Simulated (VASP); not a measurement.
# SnO2 (P2_1/c) in VASP: a series of runs

Runs on SnO2. Level: PBE. Tasks: single point.

Program: VASP 6.6.1. These are calculated values, not measurements. Logs are shortened: lines on timing, memory, paths and dates and some standing lists are left out, and cuts for length are marked.

### Step 1. The cell of the first run

Symmetry: P2_1/c, No. 14, monoclinic system. The conventional cell has a = 3.238 Å, b = 4.828 Å, c = 5.773 Å, α = 90.00°, β = 123.26°, γ = 90.00°. Sn (site symmetry -1) has 6 O at 2.08 to 2.10 Å within 2.8 Å. Within 2.8 Å of O (site symmetry 1) lie 3 Sn at 2.08 to 2.10 Å and 1 O at 2.64 Å.

### Step 2. Single point, PBE (strain +0.0150 x Voigt [0, 0, 0, 0, 1, 0])

Input file INCAR:

```
PREC = Accurate
ENCUT = 520
EDIFF = 1E-7
ISMEAR = 0
SIGMA = 0.05
LREAL = False
LASPH = True
NELM = 100
ALGO = Normal
ISIF = 2
LWAVE = False
LCHARG = False
GGA = PE
NBANDS = 35
```

Input file KPOINTS:

```
regular mesh
0
Gamma
  6 6 8
```

Input file POSCAR:

```
SnO2
1.0
    4.8277049966      0.0000000000      0.0362077875
    0.0000000000      4.8277049966      0.0000000000
    0.0242849321      0.0000000000      3.2379909407
Sn O
2 4
Direct
    0.0000000000      0.0000000000      0.0000000000
    0.5000000000      0.5000000000      0.5000000000
    0.3066050867      0.3066050867      0.0000000000
    0.1933949133      0.8066050867      0.5000000000
    0.6933949133      0.6933949133      0.0000000000
    0.8066050867      0.1933949133      0.5000000000
```

Potentials or basis: VASP PAW PBE potentials, release 64 (Sn_d, O).

Run with:

```bash
> cat potpaw_PBE.64/Sn_d/POTCAR potpaw_PBE.64/O/POTCAR > POTCAR
> mpirun -np 1 vasp_std > vasp.out
```

OUTCAR:

```text
PREC = Accurate
   ENCUT = 520
   EDIFF = 1E-7
   ISMEAR = 0
   LREAL = False
   LASPH = True
   NELM = 100
   ISIF = 2
   GGA = PE

 ion  position               nearest neighbor table
   1  0.000  0.000  0.000-   6 2.08   4 2.08   3 2.09   5 2.09   4 2.10   6 2.10
   2  0.500  0.500  0.500-   3 2.08   5 2.08   6 2.09   4 2.09   3 2.10   5 2.10
   3  0.307  0.307  0.000-   2 2.08   1 2.09   2 2.10
   4  0.193  0.807  0.500-   1 2.08   2 2.09   1 2.10
   5  0.693  0.693  0.000-   2 2.08   1 2.09   2 2.10
   6  0.807  0.193  0.500-   1 2.08   2 2.09   1 2.10

  LATTYP: Found a simple monoclinic cell.
 ALAT       =     3.2380820079
 B/A-ratio  =     1.4909149876
 C/A-ratio  =     1.4909569190
 COS(beta)  =    -0.0149991563

  Lattice vectors:

 A1 = (   0.0242849321,   0.0000000000,   3.2379909407)
 A2 = (   0.0000000000,   4.8277049966,   0.0000000000)
 A3 = (  -4.8277049966,   0.0000000000,  -0.0362077875)

Analysis of symmetry for initial positions (statically):
=====================================================================
 Subroutine PRICEL returns:
 Original cell was already a primitive cell.

 Routine SETGRP: Setting up the symmetry group for a
 simple monoclinic supercell.

 Subroutine GETGRP returns: Found  4 space group operations
 (whereof  2 operations were pure point group operations)
 out of a pool of  4 trial point group operations.

The static configuration has the point symmetry S_2 .
 The point group associated with its full space group is C_2h.

Analysis of symmetry for dynamics (positions and initial velocities):
=====================================================================
 Subroutine PRICEL returns:
 Original cell was already a primitive cell.

 Routine SETGRP: Setting up the symmetry group for a
 simple monoclinic supercell.

 Subroutine GETGRP returns: Found  4 space group operations
 (whereof  2 operations were pure point group operations)
 out of a pool of  4 trial point group operations.

The dynamic configuration has the point symmetry S_2 .
 The point group associated with its full space group is C_2h.

 Subroutine INISYM returns: Found  4 space group operations
 (whereof  2 operations are pure point group operations),
 and found     1 'primitive' translations

----------------------------------------------------------------------------------------
[... 101 lines left out ...]
   EDIFF  = 0.1E-06   stopping-criterion for ELM
   LREAL  =      F    real-space projection
   EDIFFG = 0.1E-05   stopping-criterion for IOM
   NSW    =      0    number of steps for IOM
   IBRION =     -1    ionic relax: 0-MD 1-quasi-New 2-CG
   NFREE  =      0    steps in history (QN), initial steepest desc. (CG)
   ISIF   =      2    stress and relaxation
   ISYM   =      2    0-nonsym 1-usesym 2-fastsym
   POTIM  = 0.5000    time-step for ionic-motion
   TEBEG  =    0.0;   TEEND  =   0.0 temperature during run
   PSTRESS=    0.0 pullay stress
   NELECT =      52.0000    total number of electrons
   NUPDOWN=      -1.0000    fix difference up-down
   EMIN   =  10.00;   EMAX   =-10.00  energy-range for DOS
   EFERMI =   0.00;   METHOD = LEGACY
   ISMEAR =     0;   SIGMA  =   0.05  broadening in eV -4-tet -1-fermi 0-gaus
   EFERMI_NEDOS =   21; number of points for ismear=-14 and -15
   IALGO  =     38    algorithm
   IMIX   =      4    mixing-type and parameters
     AMIX     =   0.40;   BMIX     =  1.00
     AMIX_MAG =   1.60;   BMIX_MAG =  1.00
  volume/ion in A,a.u.               =      12.58        84.87
  Fermi-wavevector in a.u.,A,eV,Ry     =   1.445989  2.732523 28.448216  2.090885
  Thomas-Fermi vector in A             =   2.564109
   LORBIT       =      0    0 simple, 1 ext, 2 COOP (PROOUT), +10 PAW based schemes
   GGA     = PE    functional components
   LHFCALC =     F    Hartree Fock is set to
   AEXX    =    0.0000 exact exchange contribution
   IVDW    =     0    specifies the selected vdW correction
   LEPSILON=     F    determine dielectric tensor
   LRPA    =     F    only Hartree local field effects (RPA)
 non-spin polarized calculation
 Gauss-broadening in eV      SIGMA  =   0.05
  energy-cutoff  :      520.00
  volume of cell :       75.46
 maximum number of plane-waves:      2062
   NGX = 17   NGY = 17   NGZ = 13

 number of electron      52.0000002 magnetization

 Free energy of the ion-electron system (eV)
  ---------------------------------------------------
  ext. energy  EPLUGINS =         0.00000000
  ---------------------------------------------------
  free energy    TOTEN  =       -37.30577957 eV

  energy without entropy =      -37.30577957  energy(sigma->0) =      -37.30577957

 E-fermi :   5.7857     XC(G=0): -10.9758

 val. band max:        5.5324274936   @ k =   0.0000   0.0000   0.0000
 cond. band min:       6.2027290591   @ k =   0.0000   0.0000   0.0000
 fundamental gap:      0.6703015655
 Fermi energy:         5.7856654134

 k-point     1 :       0.0000    0.0000    0.0000
  band No.  band energies     occupation
      1     -15.5048      2.00000
      2     -14.8409      2.00000
      3     -14.6467      2.00000
      4     -14.6216      2.00000
      5     -14.6199      2.00000
      6     -14.5527      2.00000
[... 901 lines left out ...]
     34      17.3186      0.00000
     35      17.7128      0.00000

 [... further k-points ...]

------------------------ aborting loop because EDIFF is reached ----------------------------------------

  FORCE on cell =-STRESS in cart. coord.  units (eV):
  Direction    XX          YY          ZZ          XY          YZ          ZX
  --------------------------------------------------------------------------------------
  -------------------------------------------------------------------------------------
  Total        0.2534193      0.2489339      0.4046309      0.0000000      0.0000000     -0.7011214
  in kB        5.3804374      5.2852061      8.5908656      0.0000000      0.0000000    -14.8857643
  external PRESSURE =       6.4188364 kB  Pullay stress =       0.0000000 kB

 VOLUME and BASIS-vectors are now :
 -----------------------------------------------------------------------------
  energy-cutoff  :      520.00
  volume of cell :       75.46
      direct lattice vectors                 reciprocal lattice vectors
     4.827704997  0.000000000  0.036207787     0.207149412  0.000000000 -0.001553621
     0.000000000  4.827704997  0.000000000     0.000000000  0.207137760  0.000000000
     0.024284932  0.000000000  3.237990941    -0.002316381  0.000000000  0.308850850

 POSITION                                       TOTAL-FORCE (eV/Angst)
 -----------------------------------------------------------------------------------
      0.00000      0.00000      0.00000         0.000000      0.000000      0.000000
      2.42599      2.41385      1.63710         0.000000      0.000000      0.000000
      1.48020      1.48020      0.01110        -0.016536     -0.016010      0.066245
      0.94580      3.89405      1.62600         0.016536     -0.016010     -0.066245
      3.34751      3.34751      0.02511         0.016536      0.016010     -0.066245
      3.90619      0.93365      1.64820        -0.016536      0.016010      0.066245
 -----------------------------------------------------------------------------------
    total drift:                                0.000000      0.000000      0.000000

  FREE ENERGIE OF THE ION-ELECTRON SYSTEM (eV)
  ---------------------------------------------------
  free  energy   TOTEN  =       -37.3057795722 eV

  energy  without entropy=      -37.3057795722  energy(sigma->0) =      -37.30577957
```

OSZICAR:

```text
N       E                     dE             d eps       ncg     rms          rms(c)
DAV:   1     0.638316343366E+03    0.63832E+03   -0.25635E+04  8073   0.228E+03
DAV:   2     0.598261035544E+02   -0.57849E+03   -0.54501E+03  7832   0.615E+02
DAV:   3    -0.381580057935E+02   -0.97984E+02   -0.96158E+02  8013   0.209E+02
DAV:   4    -0.433073291123E+02   -0.51493E+01   -0.51132E+01  9168   0.519E+01
DAV:   5    -0.434424552478E+02   -0.13513E+00   -0.13490E+00  8954   0.888E+00    0.156E+01
DAV:   6    -0.372337478751E+02    0.62087E+01   -0.17636E+01 11611   0.643E+01    0.604E+00
DAV:   7    -0.373364854519E+02   -0.10274E+00   -0.20016E+00  8340   0.787E+00    0.317E+00
DAV:   8    -0.373127605001E+02    0.23725E-01   -0.18515E-01 11025   0.385E+00    0.739E-01
DAV:   9    -0.373049056884E+02    0.78548E-02   -0.34770E-02 11886   0.279E+00    0.129E-01
DAV:  10    -0.373056967043E+02   -0.79102E-03   -0.41228E-03  9327   0.561E-01    0.464E-02
DAV:  11    -0.373057810384E+02   -0.84334E-04   -0.19524E-04 11140   0.117E-01    0.195E-02
DAV:  12    -0.373057821361E+02   -0.10977E-05   -0.13089E-05 10922   0.263E-02    0.127E-02
DAV:  13    -0.373057791761E+02    0.29599E-05   -0.83226E-06 10312   0.374E-02    0.230E-03
DAV:  14    -0.373057794265E+02   -0.25041E-06   -0.62303E-07  8585   0.536E-03    0.146E-03
DAV:  15    -0.373057795502E+02   -0.12366E-06   -0.27975E-08  4932   0.127E-03    0.535E-04
DAV:  16    -0.373057795722E+02   -0.21993E-07   -0.74069E-09  4504   0.119E-03
   1 F= -.37305780E+02 E0= -.37305780E+02  d E =-.708887E-15
```

Run time: 6.1 min. Hardware: 1 thread of Intel Xeon 8259CL, shared host; peak memory 0.33 GiB.

What came out:

* Free energy: -37.3058 eV
* Pressure: 0.6 GPa
* Largest force: 0.070 eV/Å
* Band gap on the k mesh: 0.67 eV

Forces on the atoms (eV/Å):
```
Sn   0.000  0.000  0.000
Sn   0.000  0.000  0.000
O   -0.017 -0.016  0.066
O    0.017 -0.016 -0.066
O    0.017  0.016 -0.066
O   -0.017  0.016  0.066
```

Stress tensor (GPa, compression positive):
```
 0.54  0.00 -1.49
 0.00  0.53  0.00
-1.49  0.00  0.86
```

Levels at points of the mesh, in eV from the valence-band top:
| k point | band 23 | band 24 | band 25 | band 26 | band 27 | band 28 | band 29 | band 30 |
| --- | --- | --- | --- | --- | --- | --- | --- | --- |
| (0.00, 0.00, 0.00) | -1.26 | -0.74 | -0.74 | 0.00 | 0.67 | 5.69 | 6.05 | 6.06 |
| (0.50, 0.00, 0.00) | -1.21 | -1.21 | -0.61 | -0.61 | 3.88 | 3.88 | 6.80 | 6.80 |
| (0.00, 0.50, 0.00) | -1.21 | -1.21 | -0.61 | -0.61 | 3.88 | 3.88 | 6.80 | 6.80 |
| (0.50, 0.50, 0.00) | -1.33 | -1.33 | -0.86 | -0.86 | 4.27 | 4.27 | 7.15 | 7.15 |
| (0.00, 0.00, 0.50) | -1.53 | -1.53 | -1.18 | -1.18 | 5.59 | 5.59 | 9.35 | 9.35 |
| (0.50, 0.00, 0.50) | -1.06 | -0.98 | -0.79 | -0.71 | 5.84 | 5.85 | 7.53 | 7.67 |
| (0.00, 0.50, 0.50) | -1.02 | -1.02 | -0.75 | -0.75 | 5.85 | 5.85 | 7.60 | 7.60 |
| (0.50, 0.50, 0.50) | -0.92 | -0.92 | -0.78 | -0.78 | 4.35 | 4.35 | 8.61 | 8.61 |

Caveat: the cell differs from its parent crystal (strain +0.0150 x Voigt [0, 0, 0, 0, 1, 0]); semilocal functionals underestimate gaps, and a narrow one can read as zero; spin-orbit coupling is left out, which moves the levels of the heavy elements.

### Step 3. Single point, PBE

Input file INCAR:

```
SYSTEM = SnO2
PREC = Accurate
ENCUT = 600
EDIFF = 1E-6
ISMEAR = 0
SIGMA = 0.05
LREAL = .FALSE.
LASPH = .TRUE.
NELM = 120
ALGO = Normal
ISIF = 2
LWAVE = .FALSE.
LCHARG = .FALSE.
GGA = PE
NBANDS = 35
GGA_COMPAT = .FALSE.
```

Input file KPOINTS:

```
Automatic mesh
0
G
  6 6 8
  0 0 0
```

POSCAR: that of step 2 with these lines changed.

```diff
@@ -2,5 +2,5 @@
 1.0
-    4.8277049966      0.0000000000      0.0362077875
+    4.8277049966      0.0000000000      0.0181038937
     0.0000000000      4.8277049966      0.0000000000
-    0.0242849321      0.0000000000      3.2379909407
+    0.0121424660      0.0000000000      3.2379909407
 Sn O
```

Potentials or basis: VASP PAW PBE potentials, release 64 (Sn_d, O).

Run with:

```bash
> cat potpaw_PBE.64/Sn_d/POTCAR potpaw_PBE.64/O/POTCAR > POTCAR
> mpirun -np 1 vasp_std > vasp.out
```

It took 7.3 min on 1 thread of Oxide Virtual Turin-like, shared host; peak memory 0.36 GiB.

The run converged. Its results:

```yaml
Free_energy: -37.3189 eV
Pressure: 0.4 GPa
Largest_force: 0.039 eV/Å
Band_gap_on_the_k_mesh: 0.67 eV
```

Forces on the atoms (eV/Å):
```
Sn   0.000  0.000  0.000
Sn   0.000  0.000  0.000
O   -0.015 -0.014  0.033
O    0.015 -0.014 -0.033
O    0.015  0.014 -0.033
O   -0.015  0.014  0.033
```

Stress tensor (GPa, compression positive):
```
 0.34  0.00 -0.74
 0.00  0.34  0.00
-0.74  0.00  0.64
```

Levels at points of the mesh, in eV from the valence-band top:
| k point | band 22 | band 23 | band 24 | band 25 | band 26 | band 27 | band 28 | band 29 | band 30 | band 31 |
| --- | --- | --- | --- | --- | --- | --- | --- | --- | --- | --- |
| (0.00, 0.00, 0.00) | -1.26 | -1.26 | -0.74 | -0.74 | 0.00 | 0.67 | 5.69 | 6.06 | 6.06 | 10.12 |
| (0.50, 0.00, 0.00) | -1.90 | -1.21 | -1.21 | -0.61 | -0.61 | 3.88 | 3.88 | 6.81 | 6.81 | 10.40 |
| (0.00, 0.50, 0.00) | -1.90 | -1.21 | -1.21 | -0.61 | -0.61 | 3.88 | 3.88 | 6.81 | 6.81 | 10.40 |
| (0.50, 0.50, 0.00) | -1.87 | -1.33 | -1.33 | -0.85 | -0.85 | 4.27 | 4.27 | 7.15 | 7.15 | 10.48 |
| (0.00, 0.00, 0.50) | -2.57 | -1.53 | -1.53 | -1.18 | -1.18 | 5.59 | 5.59 | 9.36 | 9.36 | 10.31 |
| (0.50, 0.00, 0.50) | -1.66 | -1.04 | -1.00 | -0.77 | -0.73 | 5.85 | 5.85 | 7.57 | 7.64 | 10.57 |
| (0.00, 0.50, 0.50) | -1.66 | -1.02 | -1.02 | -0.75 | -0.75 | 5.85 | 5.85 | 7.60 | 7.60 | 10.57 |
| (0.50, 0.50, 0.50) | -2.43 | -0.92 | -0.92 | -0.78 | -0.78 | 4.35 | 4.35 | 8.61 | 8.61 | 10.55 |

Caveat: semilocal functionals underestimate gaps, and a narrow one can read as zero; spin-orbit coupling is left out, which moves the levels of the heavy elements. As with any semilocal functional, this PBE gap is likely too small.
